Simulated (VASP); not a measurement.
# Zn2Au (Fm-3m) in VASP: single point with LDA

Aim: the single point of Zn2Au with LDA.

Everything below comes from runs of VASP 6.6.1. Logs are shortened: lines on timing, memory, paths and dates and some standing lists are left out, and cuts for length are marked.

## (1) The cell of the first run

Symmetry: Fm-3m, No. 225, cubic system. Conventional cell: a = 5.958 Å, b = 5.958 Å, c = 5.958 Å, α = 90.00°, β = 90.00°, γ = 90.00°. Au (site symmetry m-3m) has 8 Zn at 2.58 Å within 3.4 Å. Zn (site symmetry -43m) has 4 Au at 2.58 Å and 6 Zn at 2.98 Å within 3.4 Å.

## (2) Single point, LDA

INCAR

```
ALGO = Normal
EDIFF = 1E-6
ENCUT = 500
GGA_COMPAT = F
ISIF = 2
ISMEAR = -1
LASPH = T
LCHARG = F
LREAL = F
LWAVE = F
NBANDS = 24
NELM = 120
PREC = Accurate
SIGMA = 0.1
```

KPOINTS

```
k-points
0
Gamma
  5 5 5
```

POSCAR

```
Zn2Au
1.0
    0.0000000000      2.9792480000      2.9792480000
    2.9792480000      0.0000000000      2.9792480000
    2.9792480000      2.9792480000      0.0000000000
Au Zn
1 2
Direct
    0.0000000000      0.0000000000      0.0000000000
    0.2500000000      0.2500000000      0.2500000000
    0.7500000000      0.7500000000      0.7500000000
```

Potentials or basis: VASP PAW LDA potentials, release 64 (Au, Zn).

The run is started by

```bash
$ cat potpaw_LDA.64/Au/POTCAR potpaw_LDA.64/Zn/POTCAR > POTCAR
$ mpirun -np 1 vasp_std > vasp.out
```

OUTCAR:

```text
EDIFF = 1E-6
   ENCUT = 500
   ISIF = 2
   ISMEAR = -1
   LASPH = T
   LREAL = F
   NELM = 120
   PREC = Accurate

 ion  position               nearest neighbor table
   1  0.000  0.000  0.000-   3 2.58   3 2.58   3 2.58   2 2.58   3 2.58   2 2.58   2 2.58   2 2.58

   2  0.250  0.250  0.250-   1 2.58   1 2.58   1 2.58   1 2.58   3 2.98   3 2.98   3 2.98   3 2.98
                             3 2.98   3 2.98
   3  0.750  0.750  0.750-   1 2.58   1 2.58   1 2.58   1 2.58   2 2.98   2 2.98   2 2.98   2 2.98
                             2 2.98   2 2.98

  LATTYP: Found a face centered cubic cell.
 ALAT       =     5.9584960000

  Lattice vectors:

 A1 = (   0.0000000000,   2.9792480000,   2.9792480000)
 A2 = (   2.9792480000,   0.0000000000,   2.9792480000)
 A3 = (   2.9792480000,   2.9792480000,   0.0000000000)

Analysis of symmetry for initial positions (statically):
=====================================================================
 Subroutine PRICEL returns:
 Original cell was already a primitive cell.

 Routine SETGRP: Setting up the symmetry group for a
 face centered cubic supercell.

 Subroutine GETGRP returns: Found 48 space group operations
 (whereof 48 operations were pure point group operations)
 out of a pool of 48 trial point group operations.

The static configuration has the point symmetry O_h .

Analysis of symmetry for dynamics (positions and initial velocities):
=====================================================================
 Subroutine PRICEL returns:
 Original cell was already a primitive cell.

 Routine SETGRP: Setting up the symmetry group for a
 face centered cubic supercell.

 Subroutine GETGRP returns: Found 48 space group operations
 (whereof 48 operations were pure point group operations)
 out of a pool of 48 trial point group operations.

The dynamic configuration has the point symmetry O_h .

 Subroutine INISYM returns: Found 48 space group operations
 (whereof 48 operations are pure point group operations),
 and found     1 'primitive' translations

----------------------------------------------------------------------------------------

                                     Primitive cell

  volume of cell :      52.8871

  direct lattice vectors                    reciprocal lattice vectors
[... 69 lines left out ...]
   LNONCOLLINEAR =      F non collinear calculations
   LSORBIT =      F    spin-orbit coupling
   LASPH  =      T    aspherical Exc in radial PAW
   ENCUT  =  500.0 eV  36.75 Ry    6.06 a.u.   7.68  7.68  7.68*2*pi/ulx,y,z
   NELM   =    120;   NELMIN=  2; NELMDL= -5     # of ELM steps
   EDIFF  = 0.1E-05   stopping-criterion for ELM
   LREAL  =      F    real-space projection
   EDIFFG = 0.1E-04   stopping-criterion for IOM
   NSW    =      0    number of steps for IOM
   IBRION =     -1    ionic relax: 0-MD 1-quasi-New 2-CG
   NFREE  =      0    steps in history (QN), initial steepest desc. (CG)
   ISIF   =      2    stress and relaxation
   ISYM   =      2    0-nonsym 1-usesym 2-fastsym
   POTIM  = 0.5000    time-step for ionic-motion
   TEBEG  =    0.0;   TEEND  =   0.0 temperature during run
   PSTRESS=    0.0 pullay stress
   NELECT =      35.0000    total number of electrons
   NUPDOWN=      -1.0000    fix difference up-down
   EMIN   =  10.00;   EMAX   =-10.00  energy-range for DOS
   EFERMI =   0.00;   METHOD = LEGACY
   ISMEAR =    -1;   SIGMA  =   0.10  broadening in eV -4-tet -1-fermi 0-gaus
   EFERMI_NEDOS =   21; number of points for ismear=-14 and -15
   IALGO  =     38    algorithm
   IMIX   =      4    mixing-type and parameters
     AMIX     =   0.40;   BMIX     =  1.00
     AMIX_MAG =   1.60;   BMIX_MAG =  1.00
  volume/ion in A,a.u.               =      17.63       118.97
  Fermi-wavevector in a.u.,A,eV,Ry     =   1.426639  2.695957 27.691934  2.035300
  Thomas-Fermi vector in A             =   2.546895
   LORBIT       =      0    0 simple, 1 ext, 2 COOP (PROOUT), +10 PAW based schemes
   GGA     = CA    functional components
   LHFCALC =     F    Hartree Fock is set to
   AEXX    =    0.0000 exact exchange contribution
   IVDW    =     0    specifies the selected vdW correction
   LEPSILON=     F    determine dielectric tensor
   LRPA    =     F    only Hartree local field effects (RPA)
 non-spin polarized calculation
  energy-cutoff  :      500.00
  volume of cell :       52.89
 maximum number of plane-waves:      1363
   NGX = 15   NGY = 15   NGZ = 15

 number of electron      34.9999972 magnetization

 Free energy of the ion-electron system (eV)
  ---------------------------------------------------
  ext. energy  EPLUGINS =         0.00000000
  ---------------------------------------------------
  free energy    TOTEN  =        -8.44369135 eV

  energy without entropy =       -8.36287326  energy(sigma->0) =       -8.40328230

 E-fermi :   4.0948     XC(G=0): -11.4988

 val. band max:        4.0719354349   @ k =   0.4000   0.4000   0.0000
 cond. band min:       4.1292350255   @ k =  -0.4000   0.4000   0.2000
 fundamental gap:      0.0572995906
 Fermi energy:         4.0947887170

 k-point     1 :       0.0000    0.0000    0.0000
  band No.  band energies     occupation
      1      -5.4498      2.00000
      2      -3.6598      2.00000
      3      -3.6598      2.00000
      4      -3.2987      2.00000
      5      -3.2987      2.00000
      6      -3.2987      2.00000
[... 259 lines left out ...]
     23      14.5280      0.00000
     24      14.9521      0.00000

------------------------ aborting loop because EDIFF is reached ----------------------------------------

  FORCE on cell =-STRESS in cart. coord.  units (eV):
  Direction    XX          YY          ZZ          XY          YZ          ZX
  --------------------------------------------------------------------------------------
  -------------------------------------------------------------------------------------
  Total       -0.4194619     -0.4194619     -0.4194619     -0.0000000     -0.0000000      0.0000000
  in kB      -12.7072953    -12.7072953    -12.7072953     -0.0000000     -0.0000000      0.0000000
  external PRESSURE =     -12.7072953 kB  Pullay stress =       0.0000000 kB

 VOLUME and BASIS-vectors are now :
 -----------------------------------------------------------------------------
  energy-cutoff  :      500.00
  volume of cell :       52.89
      direct lattice vectors                 reciprocal lattice vectors
     0.000000000  2.979248000  2.979248000    -0.167827586  0.167827586  0.167827586
     2.979248000  0.000000000  2.979248000     0.167827586 -0.167827586  0.167827586
     2.979248000  2.979248000  0.000000000     0.167827586  0.167827586 -0.167827586

 POSITION                                       TOTAL-FORCE (eV/Angst)
 -----------------------------------------------------------------------------------
      0.00000      0.00000      0.00000        -0.000000      0.000000      0.000000
      1.48962      1.48962      1.48962        -0.000000     -0.000000     -0.000000
      4.46887      4.46887      4.46887         0.000000      0.000000      0.000000
 -----------------------------------------------------------------------------------
    total drift:                               -0.000000     -0.000000      0.000000

  FREE ENERGIE OF THE ION-ELECTRON SYSTEM (eV)
  ---------------------------------------------------
  free  energy   TOTEN  =        -8.4436913538 eV

  energy  without entropy=       -8.3628732552  energy(sigma->0) =       -8.40328230
```

stdout:

```text
POSCAR found type information on POSCAR AuZn
 POSCAR found :  2 types and       3 ions
 scaLAPACK will be used
 LDA part: xc-table for (Slater(with rela. corr.)+CA(PZ))
 , standard interpolation
 POSCAR, INCAR and KPOINTS ok, starting setup
 FFT: planning ... GRIDC
 FFT: planning ... GRID_SOFT
 FFT: planning ... GRID
 WAVECAR not read
 entering main loop
```

It took 7.8 s on 1 thread of Intel Xeon (Emerald Rapids), shared host; peak memory 0.15 GiB.

Results:

```yaml
Free_energy: -8.4437 eV
Pressure: -1.3 GPa
Band_gap_on_the_k_mesh: zero (an odd number of electrons rules out a gap without spin polarisation)
```

Levels at points of the mesh, in eV from the Fermi level:
| k point | band 15 | band 16 | band 17 | band 18 | band 19 | band 20 |
| --- | --- | --- | --- | --- | --- | --- |
| (0.00, 0.00, 0.00) | -4.31 | -4.31 | 3.48 | 5.96 | 5.96 | 5.96 |

Caveat: the k points lie up to 0.37 Å⁻¹ apart, too coarse for converged energies and pressures of a metal; spin-orbit coupling is left out, which moves the levels of the heavy elements.

The gap in the log of VASP goes by the Fermi energy; the results here count the filled bands.